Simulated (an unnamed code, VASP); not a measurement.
## CdBiO4: VASP beside the unnamed code

```
Cd Bi O
1.0
     0.00000    3.35809    3.35809
     3.35809    0.00000    3.35809
     3.35809    3.35809    0.00000
Cd Bi O
1 1 4
Direct
  0.25000 0.25000 0.25000
  0.00000 0.00000 0.00000
  0.62441 0.62441 0.62441
  0.12678 0.62441 0.62441
  0.62441 0.12678 0.62441
  0.62441 0.62441 0.12678
```

Change from the starting cell: species swapped into the GdInNi4 type (F-43m, No. 216).

Alike in both runs: functional PBE; k mesh 4 × 4 × 4; occupations gaussian, width 0.1 eV; no spin polarisation.

The unnamed code relaxed the structure, and its values are those at the end. VASP's run is a single point on that final structure, the one shown.

|  | VASP | unnamed code |
| --- | --- | --- |
| version | VASP 6.6.1 | unnamed code |
| potentials or method | VASP PAW PBE potentials, release 64 (Cd, Bi_d, O) | scalar-relativistic, plane waves, PAW |
| plane-wave cutoff (eV) | 520 | 420 |
| valence electrons in the cell | 51 | 59 |

VASP gave:

```
gap on the k mesh at the Fermi level (eV) : none
pressure (GPa)                            : 0.1
```

Q: Estimate the unnamed code's values.

A: gap on the k mesh at the Fermi level (eV): none; pressure (GPa): 0.0.

A gap of «none» marks a metal or a gap that the smearing closes. The functional is the same, so the differences come from potentials, cutoffs and numerics. VASP's potentials hold 51 valence electrons a cell and the unnamed code's 59, so a difference there can come from the potentials and not from the codes.

The k mesh is coarse, so the values compare programs but aren't converged. Neither program's run includes spin-orbit coupling.

How long it took:

|  | VASP | unnamed code |
| --- | --- | --- |
| wall time | not given | 18 s |
| run on | 1 core | 1 thread |
| processor | Intel Xeon 6975P-C (Granite Rapids) | Arm Neoverse V2 |
| launch command | `mpirun -np 1 vasp_std > vasp.out` | `dft run input.yaml --threads 1 --pin off --max-ram 2560MiB --backend cpu --events-out ev --progress --plain --runs-dir out` |

Each run was timed once on a shared host, so it is rough. The unnamed code's time covers its whole relaxation, of 7 steps. The unnamed code was a development build.
